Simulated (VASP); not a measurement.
Set up this calculation in VASP 6.6.1, as the native input.

- Task: single point
- Functional: PBE
- Potentials or basis: VASP PAW PBE potentials, release 64 (Si)
- Cutoff: 520 eV
- k mesh: 6 × 6 × 6
- Occupations: gaussian, width 0.05 eV
- Spin: no spin polarisation
- Dipole correction: no
- Further INCAR settings: ALGO = Normal; EDIFF = 1e-06; NBANDS = 26

The structure of Si lies in POSCAR:

```
Si
1.0
    5.4309400000      0.0000000000      0.0000000000
    0.0000000000     -5.4309400000      0.0000000000
    0.0000000000      0.0000000000     -5.4309400000
Si
8
Direct
    0.5000000000      0.0000000000     -0.0331434337
    0.0000000000      0.5000000000      0.0000000000
    0.0000000000      0.0000000000      0.5000000000
    0.5000000000      0.5000000000      0.5000000000
    0.7500000000      0.7500000000      0.7500000000
    0.2500000000      0.2500000000      0.7500000000
    0.2500000000      0.7500000000      0.2500000000
    0.7500000000      0.2500000000      0.2500000000
```

This cell differs from its parent crystal: atom 1 (Si) moved +0.180 Å along Cartesian [0 0 1].

The input as run:

INCAR

```
SYSTEM = Si
ALGO     = Normal         ! electronic algorithm
EDIFF    = 1E-6           ! SCF threshold, eV
ENCUT    = 520            ! plane-wave cutoff, eV
GGA      = PE             ! functional
ISIF     = 2              ! what is computed and relaxed
ISMEAR   = 0              ! smearing method
LASPH    = .True.         ! aspherical terms in the spheres
LCHARG   = .False.        ! write CHGCAR
LREAL    = .False.        ! projectors in reciprocal space
LWAVE    = .False.        ! write WAVECAR
NBANDS   = 26             ! bands
NELM     = 80             ! most SCF steps
PREC     = Accurate       ! precision mode
SIGMA    = 0.05           ! smearing width, eV
```

KPOINTS

```
k-points
0
Gamma
  6 6 6
  0 0 0
```

Potentials or basis: VASP PAW PBE potentials, release 64 (Si).

Command:

```bash
$ cat potpaw_PBE.64/Si/POTCAR > POTCAR
$ mpirun -np 1 vasp_std > vasp.out
```

It gave:

```json
{"Pressure": "2.3 GPa", "Largest force": "2.414 eV/Å", "Band gap on the k mesh": "0.30 eV"}
```

Caveat: the cell differs from its parent crystal (atom 1 (Si) moved +0.180 Å along Cartesian [0 0 1]); forces of over 1 eV/Å act on the atoms, so gaps and moduli don't describe the material at rest.

Wall time 71 s on 1 thread of Intel(R) Xeon(R) 6975P-C (Granite Rapids) (shared host), peak memory 0.31 GiB.
